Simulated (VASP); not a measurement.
# Sr (Pm-3m) in VASP: notebook, part 2 of 2

VASP 6.6.1. Earlier steps stand in the parts before.

## 3. Single point, revPBE (58.98 Å³/atom)

This run uses another cell than the first one, of 58.98 Å³/atom.

Contents of INCAR:

```
SYSTEM = Sr
  ALGO = Normal
  EDIFF = 1E-6
  ENCUT = 500
  GGA = RE
  GGA_COMPAT = .False.
  ISIF = 2
  ISMEAR = -1
  LASPH = .True.
  LCHARG = .False.
  LREAL = .False.
  LWAVE = .False.
  NBANDS = 11
  NELM = 120
  PREC = Accurate
  SIGMA = 0.1
```

Contents of KPOINTS:

```
k-points
0
Gamma
  13 13 13
  0 0 0
```

Contents of POSCAR:

```
Sr
1.0
    3.8925667345      0.0000000000      0.0000000000
    0.0000000000      3.8925667345      0.0000000000
    0.0000000000      0.0000000000      3.8925667345
Sr
1
Direct
    0.0000000000      0.0000000000      0.0000000000
```

Potentials or basis: VASP PAW PBE potentials, release 64 (Sr_sv).

On the command line:

```console
$ cat potpaw_PBE.64/Sr_sv/POTCAR > POTCAR
$ mpirun -np 1 vasp_std > vasp.out
```

Run time: 37 s. Hardware: 1 thread of Intel Xeon 8481C, shared host; peak memory 0.19 GiB.

The run converged. Its results:

```yaml
Free_energy: -1.1136 eV
Pressure: 0.2 GPa
Band_gap_on_the_k_mesh: zero (bands 5 and 6 overlap by 0.67 eV)
```

Levels at points of the mesh, in eV from the Fermi level:
```tsv
k point	band 3	band 4	band 5	band 6	band 7	band 8
(0.00, 0.00, 0.00)	-18.80	-18.80	-3.34	0.77	0.77	4.81
```

Caveat: the PAW data sets were made with another functional, which shifts forces and pressure a little.

## 4. Single point, revPBE (56.52 Å³/atom)

This run uses another cell than the first one, of 56.52 Å³/atom.

Contents of INCAR:

```
SYSTEM = Sr
ALGO = Normal
EDIFF = 1E-6
ENCUT = 500
GGA = RE
GGA_COMPAT = .False.
ISIF = 2
ISMEAR = -1
LASPH = .True.
LCHARG = .True.
LELF = .True.
LREAL = .False.
LVHAR = .True.
LWAVE = .False.
NBANDS = 11
NELM = 120
PREC = Accurate
SIGMA = 0.1
```

KPOINTS is that of step 3.

Contents of POSCAR:

```
Sr
1.0
    3.8377345472      0.0000000000      0.0000000000
    0.0000000000      3.8377345472      0.0000000000
    0.0000000000      0.0000000000      3.8377345472
Sr
1
Direct
    0.0000000000      0.0000000000      0.0000000000
```

Potentials or basis: VASP PAW PBE potentials, release 64 (Sr_sv).

On the command line:

```console
$ cat potpaw_PBE.64/Sr_sv/POTCAR > POTCAR
$ mpirun -np 1 vasp_std > vasp.out
```

OUTCAR:

```text
SYSTEM = Sr
   EDIFF = 1E-6
   ENCUT = 500
   GGA = RE
   ISIF = 2
   ISMEAR = -1
   LASPH = .True.
   LREAL = .False.
   NELM = 120
   PREC = Accurate

 ion  position               nearest neighbor table
   1  0.000  0.000  0.000-

  LATTYP: Found a simple cubic cell.
 ALAT       =     3.8377345472

  Lattice vectors:

 A1 = (   3.8377345472,   0.0000000000,   0.0000000000)
 A2 = (   0.0000000000,   3.8377345472,   0.0000000000)
 A3 = (   0.0000000000,   0.0000000000,   3.8377345472)

Analysis of symmetry for initial positions (statically):
=====================================================================
 Subroutine PRICEL returns:
 Original cell was already a primitive cell.

 Routine SETGRP: Setting up the symmetry group for a
 simple cubic supercell.

 Subroutine GETGRP returns: Found 48 space group operations
 (whereof 48 operations were pure point group operations)
 out of a pool of 48 trial point group operations.

The static configuration has the point symmetry O_h .

Analysis of symmetry for dynamics (positions and initial velocities):
[... 164 lines left out ...]
 k-point     1 :       0.0000    0.0000    0.0000
  band No.  band energies     occupation
      1     -35.4440      2.00000
      2     -17.2975      2.00000
      3     -17.2975      2.00000
      4     -17.2975      2.00000
      5      -1.9640      2.00000
      6       2.1851      0.00102
      7       2.1851      0.00102
      8       6.4016      0.00000
      9       6.4016      0.00000
     10       6.4016      0.00000
     11       8.8595      0.00000
[... 309 lines left out ...]
 k-point    24 :       0.3846    0.3077    0.0000
  band No.  band energies     occupation
      1     -35.4156      2.00000
      2     -17.5209      2.00000
      3     -17.4614      2.00000
      4     -17.2602      2.00000
      5       0.5749      1.99960
      6       1.8800      0.02135
      7       3.3313      0.00000
      8       3.8895      0.00000
      9       4.9716      0.00000
     10       5.3567      0.00000
     11       7.6242      0.00000

 [... further k-points ...]

------------------------ aborting loop because EDIFF is reached ----------------------------------------

  FORCE on cell =-STRESS in cart. coord.  units (eV):
  Direction    XX          YY          ZZ          XY          YZ          ZX
  --------------------------------------------------------------------------------------
  -------------------------------------------------------------------------------------
  Total        0.1993747      0.1993747      0.1993747      0.0000000      0.0000000     -0.0000000
  in kB        5.6513968      5.6513968      5.6513968      0.0000000      0.0000000     -0.0000000
  external PRESSURE =       5.6513968 kB  Pullay stress =       0.0000000 kB

 VOLUME and BASIS-vectors are now :
 -----------------------------------------------------------------------------
  energy-cutoff  :      500.00
  volume of cell :       56.52
      direct lattice vectors                 reciprocal lattice vectors
     3.837734547  0.000000000  0.000000000     0.260570393  0.000000000  0.000000000
     0.000000000  3.837734547  0.000000000     0.000000000  0.260570393  0.000000000
     0.000000000  0.000000000  3.837734547     0.000000000  0.000000000  0.260570393

 POSITION                                       TOTAL-FORCE (eV/Angst)
 -----------------------------------------------------------------------------------
      0.00000      0.00000      0.00000         0.000000      0.000000      0.000000
 -----------------------------------------------------------------------------------
    total drift:                               -0.000000      0.000000     -0.000000

  FREE ENERGIE OF THE ION-ELECTRON SYSTEM (eV)
  ---------------------------------------------------
  free  energy   TOTEN  =        -1.1072836939 eV

  energy  without entropy=       -1.0674724531  energy(sigma->0) =       -1.08737807
```

It took 46 s on 1 thread of Intel Xeon 8481C, shared host; peak memory 0.18 GiB.

Results:

| Item | Value |
| --- | --- |
| Free energy | -1.1073 eV |
| Pressure | 0.6 GPa |
| Band gap on the k mesh | zero (bands 5 and 6 overlap by 0.61 eV) |

Caveat: the PAW data sets were made with another functional, which shifts forces and pressure a little.

## 5. Single point, revPBE (68.81 Å³/atom)

This run uses another cell than the first one, of 68.81 Å³/atom.

Contents of INCAR:

```
  PREC = Accurate
  ENCUT = 500
  EDIFF = 1E-6
  ISMEAR = -1
  SIGMA = 0.1
  LREAL = False
  LASPH = True
  NELM = 120
  ALGO = Normal
  ISIF = 2
  LWAVE = False
  LCHARG = False
  GGA = RE
  NBANDS = 11
  GGA_COMPAT = False
```

Contents of KPOINTS:

```
regular mesh
0
Gamma
  13 13 13
```

Contents of POSCAR:

```
Sr
1.0
    4.0978085422      0.0000000000      0.0000000000
    0.0000000000      4.0978085422      0.0000000000
    0.0000000000      0.0000000000      4.0978085422
Sr
1
Direct
    0.0000000000      0.0000000000      0.0000000000
```

On the command line:

```console
$ cat potpaw_PBE.64/Sr_sv/POTCAR > POTCAR
$ mpirun -np 1 vasp_std > vasp.out
```

Wall time 28 s (1 thread of Intel Xeon 8481C, shared host); peak memory 0.21 GiB.

It converged, with:

| Quantity | Value |
| --- | --- |
| Free energy | -1.0994 eV |
| Pressure | -0.6 GPa |
| Band gap on the k mesh | zero (bands 5 and 6 overlap by 0.84 eV) |

Levels at points of the mesh, in eV from the Fermi level:
```csv
k point,band 3,band 4,band 5,band 6,band 7,band 8
"(0.00, 0.00, 0.00)",-19.08,-19.08,-3.16,0.78,0.78,4.25
```

Caveat: the PAW data sets were made with another functional, which shifts forces and pressure a little.

## 6. The runs side by side

| cell | gap on the mesh (eV) | pressure (GPa) |
| --- | --- | --- |
| a = 4.048 Å, 1 atom | none | -0.5 |
| a = 3.893 Å, 1 atom | none | 0.2 |
| a = 3.838 Å, 1 atom | none | 0.6 |
| a = 4.098 Å, 1 atom | none | -0.6 |

Alike in all rows: task single point; level revPBE; potentials or basis VASP PAW PBE potentials, release 64 (Sr_sv); no spin polarisation; k mesh 13 × 13 × 13; cutoff (eV) 500; smearing fermi-dirac 0.1 eV.

Caveats: the PAW data sets were made with another functional, which shifts forces and pressure a little.

Total energies depend on the potentials used, so only differences within one code and one set of settings carry meaning.
